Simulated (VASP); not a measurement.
# O (R-3m) in VASP: further runs

The runs below take O through relaxation of shape and atoms at fixed volume, single point, with PBE+D3(BJ).

All numbers are computed with VASP 6.6.1; they aren't measurements. Logs are shortened: lines on timing, memory, paths and dates and some standing lists are left out, and cuts for length are marked.

## Step 1: The cell of the first run

It takes space group R-3m (No. 166, trigonal). Conventional cell: a = 3.373 Å, b = 3.373 Å, c = 11.247 Å, α = 90.00°, β = 90.00°, γ = 120.00°. Within 1.6 Å of O (site symmetry 3m) lie 1 O at 1.20 Å.

## Step 2: Relaxation of shape and atoms at fixed volume, PBE+D3(BJ), collinear spin, ferromagnetic start (18.47 Å³/atom)

File INCAR:

```
PREC = Accurate
ENCUT = 600
EDIFF = 1E-7
ISMEAR = 0
SIGMA = 0.02
LREAL = False
LASPH = True
NELM = 150
ALGO = Normal
ISIF = 4
LWAVE = False
LCHARG = False
ISPIN = 2
MAGMOM = 0.61 0.61
LORBIT = 11
GGA = PE
IVDW = 12
IBRION = 2
NSW = 50
EDIFFG = -0.01
```

File KPOINTS:

```
Automatic mesh
0
Gamma
  12 12 12
```

File POSCAR:

```
O
1.0
    1.6863442931      0.9736113316      3.7491541146
   -1.6863442931      0.9736113316      3.7491541146
    0.0000000000     -1.9472226631      3.7491541146
O
2
Direct
    0.0535575769      0.0535575769      0.0535575769
    0.9464424231      0.9464424231      0.9464424231
```

Potentials or basis: VASP PAW PBE potentials, release 64 (O).

Started as:

```sh
$ cat potpaw_PBE.64/O/POTCAR > POTCAR
$ mpirun -np 1 vasp_std > vasp.out
```

OUTCAR:

```text
PREC = Accurate
   ENCUT = 600
   EDIFF = 1E-7
   ISMEAR = 0
   LREAL = False
   LASPH = True
   NELM = 150
   ISIF = 4
   ISPIN = 2
   LORBIT = 11
   GGA = PE
   IVDW = 12
   IBRION = 2
   NSW = 50
   EDIFFG = -0.01
 IVDW          = 12

 ion  position               nearest neighbor table
   1  0.054  0.054  0.054-   2 1.20
   2  0.946  0.946  0.946-   1 1.20

  LATTYP: Found a trigonal (rhomboedric) cell.
 ALAT       =     4.2246695344
 COS(alpha) =     0.6813330642

  Lattice vectors:

 A1 = (   1.6863442931,   0.9736113316,   3.7491541146)
 A2 = (  -1.6863442931,   0.9736113316,   3.7491541146)
 A3 = (   0.0000000000,  -1.9472226631,   3.7491541146)

Analysis of symmetry for initial positions (statically):
=====================================================================
 Subroutine PRICEL returns:
 Original cell was already a primitive cell.

 Routine SETGRP: Setting up the symmetry group for a
 trigonal (rhombohedral) supercell.

 Subroutine GETGRP returns: Found 12 space group operations
 (whereof 12 operations were pure point group operations)
 out of a pool of 12 trial point group operations.

The static configuration has the point symmetry D_3d.

Analysis of symmetry for dynamics (positions and initial velocities):
=====================================================================
 Subroutine PRICEL returns:
 Original cell was already a primitive cell.

 Routine SETGRP: Setting up the symmetry group for a
 trigonal (rhombohedral) supercell.

 Subroutine GETGRP returns: Found 12 space group operations
 (whereof 12 operations were pure point group operations)
 out of a pool of 12 trial point group operations.

The dynamic configuration has the point symmetry D_3d.

Analysis of structural, dynamic, and magnetic symmetry:
=====================================================================
 Subroutine PRICEL returns:
 Original cell was already a primitive cell.

 Routine SETGRP: Setting up the symmetry group for a
 trigonal (rhombohedral) supercell.

 Subroutine GETGRP returns: Found 12 space group operations
 (whereof 12 operations were pure point group operations)
 out of a pool of 12 trial point group operations.

The overall configuration has the point symmetry D_3d.

 Subroutine INISYM returns: Found 12 space group operations
 (whereof 12 operations are pure point group operations),
 and found     1 'primitive' translations

----------------------------------------------------------------------------------------

                                     Primitive cell

  volume of cell :      36.9332

  direct lattice vectors                    reciprocal lattice vectors
     1.686344293  0.973611332  3.749154115     0.296499358  0.171183984  0.088908944
[... 118 lines left out ...]
 spin polarized calculation
 Gauss-broadening in eV      SIGMA  =   0.02
  energy-cutoff  :      600.00
  volume of cell :       36.93
 maximum number of plane-waves:      1251
 NGX is ok and might be reduce to    36

--------------------------------------- Ionic step        1  -------------------------------------------

 number of electron      12.0000002 magnetization       1.9999873

 Free energy of the ion-electron system (eV)
  ---------------------------------------------------
  ext. energy  EPLUGINS =         0.00000000
  ---------------------------------------------------
  free energy    TOTEN  =        -9.84931703 eV

  energy without entropy =       -9.84931703  energy(sigma->0) =       -9.84931703

------------------------ aborting loop because EDIFF is reached ----------------------------------------

 Edisp (eV)   -0.08481

 E8    (eV) :    -0.0201
[... 105 lines left out ...]
  FREE ENERGIE OF THE ION-ELECTRON SYSTEM (eV)
  ---------------------------------------------------
  free  energy   TOTEN  =        -9.9607297441 eV

  energy  without entropy=       -9.9607297441  energy(sigma->0) =       -9.96072974

[... ionic steps 4 to 9 ...]

--------------------------------------- Ionic step       10  -------------------------------------------

 number of electron      12.0000001 magnetization       2.0000001

------------------------ aborting loop because EDIFF is reached ----------------------------------------
[... 75 lines left out ...]
--------------------------------------- Ionic step       12  -------------------------------------------

 number of electron      12.0000001 magnetization       2.0000001

 Free energy of the ion-electron system (eV)
  ---------------------------------------------------
  ext. energy  EPLUGINS =         0.00000000
  ---------------------------------------------------
  free energy    TOTEN  =        -9.88073828 eV

  energy without entropy =       -9.88073828  energy(sigma->0) =       -9.88073828

 E-fermi :  -2.6283     XC(G=0):  -7.1160

 val. band max:       -2.7354691552   @ k =   0.5000   0.5000   0.5000
 cond. band min:      -1.3855122427   @ k =   0.5000   0.5000  -0.0000
 fundamental gap:      1.3499569126
 Fermi energy:        -2.6282895221

 spin component 1

 k-point     1 :       0.0000    0.0000    0.0000
  band No.  band energies     occupation
      1     -28.6983      1.00000
      2     -16.6475      1.00000
      3     -10.0873      1.00000
      4      -9.0481      1.00000
      5      -9.0481      1.00000
      6      -2.8896      1.00000
      7      -2.8896      1.00000
      8       4.0844      0.00000
      9       7.5687      0.00000
     10      11.4932      0.00000
     11      13.2791      0.00000
[... 310 lines left out ...]
  band No.  band energies     occupation
      1     -28.6109      1.00000
      2     -16.6758      1.00000
      3      -9.8196      1.00000
      4      -9.5406      1.00000
      5      -9.2661      1.00000
      6      -3.2424      1.00000
      7      -3.1442      1.00000
      8       6.5087      0.00000
      9       8.0085      0.00000
     10       9.1571      0.00000
     11      11.9204      0.00000

 [... further k-points ...]

 spin component 2

 k-point     1 :       0.0000    0.0000    0.0000
  band No.  band energies     occupation
      1     -27.4874      1.00000
      2     -14.8197      1.00000
      3      -9.2611      1.00000
      4      -7.0968      1.00000
      5      -7.0968      1.00000
      6      -0.5086      0.00000
      7      -0.5086      0.00000
      8       4.4960      0.00000
      9       8.5884      0.00000
     10      11.5700      0.00000
     11      13.9155      0.00000
[... 355 lines left out ...]
  FREE ENERGIE OF THE ION-ELECTRON SYSTEM (eV)
  ---------------------------------------------------
  free  energy   TOTEN  =        -9.9655069662 eV

  energy  without entropy=       -9.9655069662  energy(sigma->0) =       -9.96550697

 reached required accuracy - stopping structural energy minimisation

 total charge

# of ion       s       p       d       tot
------------------------------------------
    1        1.609   3.279   0.000   4.888
    2        1.609   3.279   0.000   4.888
--------------------------------------------------
tot          3.218   6.558   0.000   9.776

 magnetization (x)

# of ion       s       p       d       tot
------------------------------------------
    1        0.011   0.802   0.000   0.812
    2        0.011   0.802   0.000   0.812
--------------------------------------------------
tot          0.021   1.603   0.000   1.625
```

OSZICAR:

```text
N       E                     dE             d eps       ncg     rms          rms(c)
DAV:   1     0.524186907198E+02    0.52419E+02   -0.61313E+03  8388   0.101E+03
DAV:   2    -0.719102661874E+01   -0.59610E+02   -0.57746E+02 11355   0.204E+02
DAV:   3    -0.966487435983E+01   -0.24738E+01   -0.23035E+01 10339   0.410E+01
[... 107 lines left out ...]
DAV:   1    -0.988068005369E+01   -0.35588E-03   -0.39804E-02  8316   0.185E+00    0.791E-02
DAV:   2    -0.988073445028E+01   -0.54397E-04   -0.64513E-04 10141   0.278E-01    0.345E-02
DAV:   3    -0.988073816460E+01   -0.37143E-05   -0.26781E-05  8520   0.627E-02    0.162E-02
DAV:   4    -0.988073825789E+01   -0.93297E-07   -0.44507E-06  9261   0.252E-02    0.596E-03
DAV:   5    -0.988073827954E+01   -0.21642E-07   -0.44893E-07  8457   0.930E-03
  12 F= -.99655070E+01 E0= -.99655070E+01  d E =-.138028E-04  mag=     2.0000
```

Wall time 40 min (1 thread of AMD EPYC 7R13, shared host); peak memory 0.34 GiB.

What came out:

| Property | Result |
| --- | --- |
| Free energy | -9.9655 eV |
| Pressure after relaxing | 0.2 GPa |
| Band gap on the k mesh | 1.35 eV (least direct gap 1.40 eV) |
| Net moment | 2.00 μB per cell |
| Site moments | O +0.81 μB |
| Valence electrons inside the program's atomic spheres | O 4.89 |
| Dispersion energy per atom | -0.042 eV |

Forces in eV/Å, atoms in the order of the input:
```
O    0.000  0.000 -0.002
O    0.000  0.000  0.002
```

Stress tensor (GPa, compression positive):
```
0.21 0.00 0.00
0.00 0.21 0.00
0.00 0.00 0.10
```

Final structure:
```cif
data_structure
_symmetry_space_group_name_H-M 'P 1'
_symmetry_Int_Tables_number 1
_cell_length_a 4.1900
_cell_length_b 4.1900
_cell_length_c 4.1900
_cell_angle_alpha 47.773
_cell_angle_beta 47.773
_cell_angle_gamma 47.773
_cell_volume 36.93
loop_
_atom_site_label
_atom_site_type_symbol
_atom_site_fract_x
_atom_site_fract_y
_atom_site_fract_z
_atom_site_occupancy
O1 O 0.05548 0.05548 0.05548 1
O2 O 0.94452 0.94452 0.94452 1
```

Caveat: the standard files for N, O and F lose accuracy on very short bonds. A k mesh can miss the band edges.

## Step 3: Single point, PBE+D3(BJ), collinear spin, ferromagnetic start

File INCAR:

```
PREC = Accurate
ENCUT = 520
EDIFF = 1E-7
ISMEAR = 0
SIGMA = 0.1
LREAL = False
LASPH = True
NELM = 150
ALGO = Normal
ISIF = 2
LWAVE = False
LCHARG = True
ISPIN = 2
MAGMOM = 0.61 0.61 0.61 0.61 0.61 0.61 0.61 0.61
LORBIT = 11
GGA = PE
IVDW = 12
LELF = True
LVHAR = True
NBANDS = 38
```

File KPOINTS:

```
Automatic mesh
0
Gamma
  6 6 6
```

File POSCAR:

```
O
1.0
   -3.5377972202      2.0425481774     -3.8720210909
    3.5377972202      2.0425481774     -3.8720210909
    0.0000000000     -4.0850963548     -3.8720210909
O
8
Direct
    0.4475481492      0.9475481492      0.4475481492
    0.9475481492      0.4475481492      0.4475481492
    0.4475481492      0.4475481492      0.9475481492
    0.9475481492      0.9475481492      0.9475481492
    0.5524518508      0.0524518508      0.5524518508
    0.0524518508      0.5524518508      0.5524518508
    0.5524518508      0.5524518508      0.0524518508
    0.0524518508      0.0524518508      0.0524518508
```

Potentials or basis: VASP PAW PBE potentials, release 64 (O).

Started as:

```sh
$ cat potpaw_PBE.64/O/POTCAR > POTCAR
$ mpirun -np 1 vasp_std > vasp.out
```

Wall time 15 min (1 thread of AMD EPYC 7R13, shared host); peak memory 0.43 GiB.

It converged, with:

```yaml
Free_energy: -39.8331 eV
Pressure: 1.5 GPa
Largest_force: 1.146 eV/Å
Band_gap_on_the_k_mesh: 1.55 eV
Net_moment: 8.00 μB per cell
Site_moments: O +0.81 μB
Valence_electrons_inside_the_program's_atomic_spheres: O 4.91
Dispersion_energy_per_atom: -0.036 eV
```

Forces in eV/Å, atoms in the order of the input:
```
O    0.000  0.000  1.146
O    0.000  0.000  1.146
O    0.000  0.000  1.146
O    0.000  0.000  1.146
O    0.000  0.000 -1.146
O    0.000  0.000 -1.146
O    0.000  0.000 -1.146
O    0.000  0.000 -1.146
```

Stress tensor (GPa, compression positive):
```
-0.22  0.00  0.00
 0.00 -0.22  0.00
 0.00  0.00  5.02
```

Levels at points of the mesh, in eV from the valence-band top:
Spin up:
```csv
k point,band 26,band 27,band 28,band 29,band 30,band 31
"(0.00, 0.00, 0.00)",-0.04,-0.04,-0.04,6.38,8.85,8.85
"(0.50, 0.00, 0.00)",-0.17,-0.08,-0.08,7.36,7.36,8.90
"(0.50, 0.50, 0.00)",-0.24,-0.13,-0.13,7.47,7.47,8.98
"(0.50, 0.50, 0.50)",-0.26,0.00,0.00,6.87,7.61,8.95
```
Spin down:
| k point | band 18 | band 19 | band 20 | band 21 | band 22 | band 23 |
| --- | --- | --- | --- | --- | --- | --- |
| (0.00, 0.00, 0.00) | -4.84 | -4.63 | -4.63 | 1.55 | 1.55 | 1.55 |
| (0.50, 0.00, 0.00) | -4.94 | -4.74 | -4.74 | 1.72 | 1.72 | 1.93 |
| (0.50, 0.50, 0.00) | -4.91 | -4.72 | -4.72 | 1.90 | 1.90 | 1.98 |
| (0.50, 0.50, 0.50) | -4.75 | -4.68 | -4.68 | 1.86 | 1.86 | 1.86 |

Caveat: the standard files for N, O and F lose accuracy on very short bonds; the stress differs along the axes, from -0 to 5 GPa; forces of over 1 eV/Å act on the atoms, so gaps and moduli don't describe the material at rest.
